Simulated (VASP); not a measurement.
# KCl (Pm-3m) in VASP: further runs

The runs below take KCl through single point, with PBE.

Everything below comes from runs of VASP 6.6.1. Logs are shortened: lines on timing, memory, paths and dates and some standing lists are left out, and cuts for length are marked.

**1. The cell of the first run**

Symmetry: Pm-3m, No. 221, cubic system. The conventional cell has a = 3.679 Å, b = 3.679 Å, c = 3.679 Å, α = 90.00°, β = 90.00°, γ = 90.00°. K (site symmetry m-3m) has 8 Cl at 3.19 Å and 6 K at 3.68 Å within 4.2 Å. Within 4.2 Å of Cl (site symmetry m-3m) lie 8 K at 3.19 Å and 6 Cl at 3.68 Å.

**2. Single point, PBE (24.90 Å³/atom)**

Input file INCAR:

```
SYSTEM = KCl
ALGO     = Normal         ! electronic algorithm
EDIFF    = 1E-6           ! SCF threshold, eV
ENCUT    = 500            ! plane-wave cutoff, eV
GGA      = PE             ! functional
GGA_COMPAT= .FALSE.      
ISIF     = 2              ! what is computed and relaxed
ISMEAR   = 0              ! smearing method
LASPH    = .TRUE.         ! aspherical terms in the spheres
LCHARG   = .FALSE.        ! write CHGCAR
LREAL    = .FALSE.        ! projectors in reciprocal space
LWAVE    = .FALSE.        ! write WAVECAR
NBANDS   = 15             ! bands
NELM     = 120            ! most SCF steps
PREC     = Accurate       ! precision mode
SIGMA    = 0.05           ! smearing width, eV
```

Input file KPOINTS:

```
k-points
0
G
  10 10 10
  0 0 0
```

Input file POSCAR:

```
KCl
1.0
    3.6789069917      0.0000000000      0.0000000000
    0.0000000000      3.6789069917      0.0000000000
    0.0000000000      0.0000000000      3.6789069917
K Cl
1 1
Direct
    0.0000000000      0.0000000000      0.0000000000
    0.5000000000      0.5000000000      0.5000000000
```

Potentials or basis: VASP PAW PBE potentials, release 64 (K_sv, Cl).

Command:

```
cat potpaw_PBE.64/K_sv/POTCAR potpaw_PBE.64/Cl/POTCAR > POTCAR
mpirun -np 1 vasp_std > vasp.out
```

OUTCAR:

```text
SYSTEM = KCl
   EDIFF = 1E-6
   ENCUT = 500
   GGA = PE
   ISIF = 2
   ISMEAR = 0
   LASPH = .TRUE.
   LREAL = .FALSE.
   NELM = 120
   PREC = Accurate

 ion  position               nearest neighbor table
   1  0.000  0.000  0.000-   2 3.19   2 3.19   2 3.19   2 3.19   2 3.19   2 3.19   2 3.19   2 3.19

   2  0.500  0.500  0.500-   1 3.19   1 3.19   1 3.19   1 3.19   1 3.19   1 3.19   1 3.19   1 3.19

  LATTYP: Found a simple cubic cell.
 ALAT       =     3.6789069917

  Lattice vectors:

 A1 = (   3.6789069917,   0.0000000000,   0.0000000000)
 A2 = (   0.0000000000,   3.6789069917,   0.0000000000)
 A3 = (   0.0000000000,   0.0000000000,   3.6789069917)

Analysis of symmetry for initial positions (statically):
=====================================================================
 Subroutine PRICEL returns:
 Original cell was already a primitive cell.

 Routine SETGRP: Setting up the symmetry group for a
 simple cubic supercell.

 Subroutine GETGRP returns: Found 48 space group operations
 (whereof 48 operations were pure point group operations)
 out of a pool of 48 trial point group operations.

The static configuration has the point symmetry O_h .

Analysis of symmetry for dynamics (positions and initial velocities):
=====================================================================
 Subroutine PRICEL returns:
 Original cell was already a primitive cell.

 Routine SETGRP: Setting up the symmetry group for a
 simple cubic supercell.

 Subroutine GETGRP returns: Found 48 space group operations
 (whereof 48 operations were pure point group operations)
 out of a pool of 48 trial point group operations.

The dynamic configuration has the point symmetry O_h .

 Subroutine INISYM returns: Found 48 space group operations
 (whereof 48 operations are pure point group operations),
 and found     1 'primitive' translations

----------------------------------------------------------------------------------------

                                     Primitive cell

  volume of cell :      49.7916

  direct lattice vectors                    reciprocal lattice vectors
     3.678906992  0.000000000  0.000000000     0.271819865  0.000000000  0.000000000
     0.000000000  3.678906992  0.000000000     0.000000000  0.271819865  0.000000000
     0.000000000  0.000000000  3.678906992     0.000000000  0.000000000  0.271819865

  length of vectors
     3.678906992  3.678906992  3.678906992     0.271819865  0.271819865  0.271819865

  position of ions in fractional coordinates (direct lattice)
     0.000000000  0.000000000  0.000000000
     0.500000000  0.500000000  0.500000000

  ion indices of the primitive-cell ions
   primitive index   ion index
                 1           1
                 2           2

----------------------------------------------------------------------------------------

 KPOINTS: k-points

Automatic generation of k-mesh.
 Grid dimensions read from file:
 generate k-points for:   10   10   10

 Generating k-lattice:

  Cartesian coordinates                     Fractional coordinates (reciprocal lattice)
     0.027181986  0.000000000  0.000000000     0.100000000  0.000000000  0.000000000
     0.000000000  0.027181986  0.000000000     0.000000000  0.100000000  0.000000000
     0.000000000  0.000000000  0.027181986     0.000000000  0.000000000  0.100000000

  Length of vectors
     0.027181986  0.027181986  0.027181986

  Shift w.r.t. Gamma in fractional coordinates (k-lattice)
     0.000000000  0.000000000  0.000000000

 Subroutine IBZKPT returns following result:
 ===========================================

 Found     56 irreducible k-points:

 Following reciprocal coordinates:
            Coordinates               Weight
  0.000000  0.000000  0.000000      1.000000
  0.100000  0.000000  0.000000      6.000000
  0.200000  0.000000  0.000000      6.000000
  0.300000  0.000000  0.000000      6.000000
  0.400000  0.000000  0.000000      6.000000
  0.500000  0.000000  0.000000      3.000000
[... 16 lines left out ...]
  0.200000  0.100000  0.100000     24.000000
  0.300000  0.100000  0.100000     24.000000
 [... further k-points ...]
   k-points           NKPTS =     56   k-points in BZ     NKDIM =     56   number of bands    NBANDS=     15
   number of dos      NEDOS =    301   number of ions     NIONS =      2
   total plane-waves  NPLWV =  21952
   dimension x,y,z NGX =    28 NGY =   28 NGZ =   28
   dimension x,y,z NGXF=    56 NGYF=   56 NGZF=   56
   ions per type =               1   1
   NGX,Y,Z   is equivalent  to a cutoff of  12.65, 12.65, 12.65 a.u.
   NGXF,Y,Z  is equivalent  to a cutoff of  25.31, 25.31, 25.31 a.u.
 SYSTEM =  KCl
   PREC   = accura    normal or accurate (medium, high low for compatibility)
   ISTART =      0    job   : 0-new  1-cont  2-samecut
   ICHARG =      2    charge: 1-file 2-atom 10-const
   ISPIN  =      1    spin polarized calculation?
   LNONCOLLINEAR =      F non collinear calculations
   LSORBIT =      F    spin-orbit coupling
   LASPH  =      T    aspherical Exc in radial PAW
   ENCUT  =  500.0 eV  36.75 Ry    6.06 a.u.   6.71  6.71  6.71*2*pi/ulx,y,z
   NELM   =    120;   NELMIN=  2; NELMDL= -5     # of ELM steps
   EDIFF  = 0.1E-05   stopping-criterion for ELM
   LREAL  =      F    real-space projection
   EDIFFG = 0.1E-04   stopping-criterion for IOM
   NSW    =      0    number of steps for IOM
   IBRION =     -1    ionic relax: 0-MD 1-quasi-New 2-CG
   NFREE  =      0    steps in history (QN), initial steepest desc. (CG)
   ISIF   =      2    stress and relaxation
   ISYM   =      2    0-nonsym 1-usesym 2-fastsym
   POTIM  = 0.5000    time-step for ionic-motion
   TEBEG  =    0.0;   TEEND  =   0.0 temperature during run
   PSTRESS=    0.0 pullay stress
   NELECT =      16.0000    total number of electrons
   NUPDOWN=      -1.0000    fix difference up-down
   EMIN   =  10.00;   EMAX   =-10.00  energy-range for DOS
   EFERMI =   0.00;   METHOD = LEGACY
   ISMEAR =     0;   SIGMA  =   0.05  broadening in eV -4-tet -1-fermi 0-gaus
   EFERMI_NEDOS =   21; number of points for ismear=-14 and -15
   IALGO  =     38    algorithm
   IMIX   =      4    mixing-type and parameters
     AMIX     =   0.40;   BMIX     =  1.00
     AMIX_MAG =   1.60;   BMIX_MAG =  1.00
  volume/ion in A,a.u.               =      24.90       168.01
  Fermi-wavevector in a.u.,A,eV,Ry     =   1.121319  2.118986 17.107384  1.257357
  Thomas-Fermi vector in A             =   2.257972
   LORBIT       =      0    0 simple, 1 ext, 2 COOP (PROOUT), +10 PAW based schemes
   GGA     = PE    functional components
   LHFCALC =     F    Hartree Fock is set to
   AEXX    =    0.0000 exact exchange contribution
   IVDW    =     0    specifies the selected vdW correction
   LEPSILON=     F    determine dielectric tensor
   LRPA    =     F    only Hartree local field effects (RPA)
 non-spin polarized calculation
 Gauss-broadening in eV      SIGMA  =   0.05
  energy-cutoff  :      500.00
  volume of cell :       49.79
 maximum number of plane-waves:      1328
 NGX is ok and might be reduce to    28

 number of electron      15.9999992 magnetization

 Free energy of the ion-electron system (eV)
  ---------------------------------------------------
  ext. energy  EPLUGINS =         0.00000000
  ---------------------------------------------------
  free energy    TOTEN  =        -6.59380317 eV

  energy without entropy =       -6.59380317  energy(sigma->0) =       -6.59380317

 E-fermi :   0.0742     XC(G=0):  -8.6401

 val. band max:       -0.1520485570   @ k =   0.5000   0.5000   0.0000
 cond. band min:       5.2337130535   @ k =   0.0000   0.0000   0.0000
 fundamental gap:      5.3857616105
 Fermi energy:         0.0741586565

 k-point     1 :       0.0000    0.0000    0.0000
  band No.  band energies     occupation
      1     -28.0144      2.00000
      2     -12.9821      2.00000
      3     -11.3712      2.00000
      4     -11.3712      2.00000
      5     -11.3712      2.00000
      6      -0.3781      2.00000
      7      -0.3781      2.00000
      8      -0.3781      2.00000
      9       5.2337      0.00000
     10       6.2757      0.00000
     11       6.2757      0.00000
     12      10.8233      0.00000
     13      10.8233      0.00000
     14      10.8233      0.00000
     15      13.9637      0.00000

 k-point     2 :       0.1000    0.0000    0.0000
  band No.  band energies     occupation
      1     -28.0113      2.00000
      2     -13.0020      2.00000
      3     -11.3666      2.00000
      4     -11.3666      2.00000
      5     -11.3569      2.00000
      6      -0.6158      2.00000
      7      -0.3824      2.00000
      8      -0.3824      2.00000
      9       5.4995      0.00000
     10       6.3666      0.00000
     11       6.5322      0.00000
     12      10.7840      0.00000
     13      10.7840      0.00000
     14      10.8791      0.00000
     15      13.5180      0.00000

 k-point     3 :       0.2000    0.0000    0.0000
  band No.  band energies     occupation
      1     -28.0030      2.00000
      2     -13.0555      2.00000
      3     -11.3544      2.00000
      4     -11.3544      2.00000
      5     -11.3158      2.00000
      6      -1.1566      2.00000
      7      -0.3938      2.00000
      8      -0.3938      2.00000
      9       6.1419      0.00000
     10       6.6335      0.00000
     11       7.2228      0.00000
     12      10.7105      0.00000
     13      10.7105      0.00000
     14      11.0353      0.00000
     15      12.5177      0.00000
[... 343 lines left out ...]
 k-point    23 :       0.2000    0.1000    0.1000
  band No.  band energies     occupation
      1     -27.9970      2.00000
      2     -13.0422      2.00000
      3     -11.4295      2.00000
      4     -11.3853      2.00000
      5     -11.2373      2.00000
      6      -1.1328      2.00000
      7      -0.5767      2.00000
      8      -0.5493      2.00000
      9       6.5237      0.00000
     10       6.9947      0.00000
     11       7.4182      0.00000
     12      10.2798      0.00000
     13      10.3559      0.00000
     14      11.2675      0.00000
     15      12.9969      0.00000

 k-point    24 :       0.3000    0.1000    0.1000
  band No.  band energies     occupation
      1     -27.9869      2.00000
      2     -13.0760      2.00000
      3     -11.4237      2.00000
      4     -11.3690      2.00000
      5     -11.2241      2.00000
      6      -1.6421      2.00000
      7      -0.5648      2.00000
      8      -0.5366      2.00000
      9       7.2006      0.00000
     10       7.3308      0.00000
     11       8.1785      0.00000
     12      10.1772      0.00000
     13      10.2219      0.00000
     14      10.9996      0.00000
     15      12.2226      0.00000

 [... further k-points ...]

------------------------ aborting loop because EDIFF is reached ----------------------------------------

  FORCE on cell =-STRESS in cart. coord.  units (eV):
  Direction    XX          YY          ZZ          XY          YZ          ZX
  --------------------------------------------------------------------------------------
  -------------------------------------------------------------------------------------
  Total        0.9921849      0.9921849      0.9921849     -0.0000000     -0.0000000      0.0000000
  in kB       31.9261674     31.9261674     31.9261674     -0.0000000     -0.0000000      0.0000000
  external PRESSURE =      31.9261674 kB  Pullay stress =       0.0000000 kB

 VOLUME and BASIS-vectors are now :
 -----------------------------------------------------------------------------
  energy-cutoff  :      500.00
  volume of cell :       49.79
      direct lattice vectors                 reciprocal lattice vectors
     3.678906992  0.000000000  0.000000000     0.271819865  0.000000000  0.000000000
     0.000000000  3.678906992  0.000000000     0.000000000  0.271819865  0.000000000
     0.000000000  0.000000000  3.678906992     0.000000000  0.000000000  0.271819865

 POSITION                                       TOTAL-FORCE (eV/Angst)
 -----------------------------------------------------------------------------------
      0.00000      0.00000      0.00000         0.000000      0.000000      0.000000
      1.83945      1.83945      1.83945         0.000000      0.000000      0.000000
 -----------------------------------------------------------------------------------
    total drift:                               -0.000000      0.000000      0.000000

  FREE ENERGIE OF THE ION-ELECTRON SYSTEM (eV)
  ---------------------------------------------------
  free  energy   TOTEN  =        -6.5938031739 eV

  energy  without entropy=       -6.5938031739  energy(sigma->0) =       -6.59380317
```

Wall time 30 s (1 thread of Intel Xeon Platinum 8375C at 2.90GHz (Ice Lake), shared host); peak memory 0.18 GiB.

What came out:

| Item | Value |
| --- | --- |
| Free energy | -6.5938 eV |
| Pressure | 3.2 GPa |
| Band gap on the k mesh | 5.39 eV (least direct gap 5.61 eV) |

Caveat: the cell stands under pressure. Expect the measured gap to be larger: semilocal functionals such as PBE lack the derivative discontinuity.

**3. Single point, PBE (27.88 Å³/atom)**

This run uses another cell than the first one, of 27.88 Å³/atom.

Input file INCAR:

```
SYSTEM = KCl
  PREC = Accurate
  ENCUT = 500
  EDIFF = 1E-6
  ISMEAR = 0
  SIGMA = 0.05
  LREAL = .FALSE.
  LASPH = .TRUE.
  NELM = 120
  ALGO = Normal
  ISIF = 2
  LWAVE = .FALSE.
  LCHARG = .TRUE.
  GGA = PE
  LELF = .TRUE.
  LVHAR = .TRUE.
  NBANDS = 15
  GGA_COMPAT = .FALSE.
```

Input file KPOINTS:

```
regular mesh
0
G
  10 10 10
  0 0 0
```

Input file POSCAR:

```
KCl
1.0
    3.8205405711      0.0000000000      0.0000000000
    0.0000000000      3.8205405711      0.0000000000
    0.0000000000      0.0000000000      3.8205405711
K Cl
1 1
Direct
    0.0000000000      0.0000000000      0.0000000000
    0.5000000000      0.5000000000      0.5000000000
```

Potentials or basis: VASP PAW PBE potentials, release 64 (K_sv, Cl).

Command:

```
cat potpaw_PBE.64/K_sv/POTCAR potpaw_PBE.64/Cl/POTCAR > POTCAR
mpirun -np 1 vasp_std > vasp.out
```

Wall time 30 s (1 thread of Intel Xeon Platinum 8375C at 2.90GHz (Ice Lake), shared host); peak memory 0.18 GiB.

The run converged. Its results:

```yaml
Free_energy: -6.6543 eV
Pressure: 0.2 GPa
Band_gap_on_the_k_mesh: 4.86 eV (least direct gap 5.06 eV)
```

Levels at points of the mesh, in eV from the valence-band top:
```tsv
k point	band 4	band 5	band 6	band 7	band 8	band 9	band 10	band 11	band 12	band 13
(0.00, 0.00, 0.00)	-11.42	-11.42	-0.21	-0.21	-0.21	4.86	6.56	6.56	10.68	10.68
(0.50, 0.00, 0.00)	-11.39	-11.27	-1.79	-0.22	-0.22	7.77	7.92	8.32	10.14	10.54
(0.50, 0.50, 0.00)	-11.65	-11.36	-1.21	-1.21	0.00	6.20	7.30	8.95	8.95	11.46
(0.50, 0.50, 0.50)	-11.60	-11.60	-1.34	-1.34	-1.34	8.85	8.85	8.85	9.95	9.95
```

A k mesh can miss the band edges.
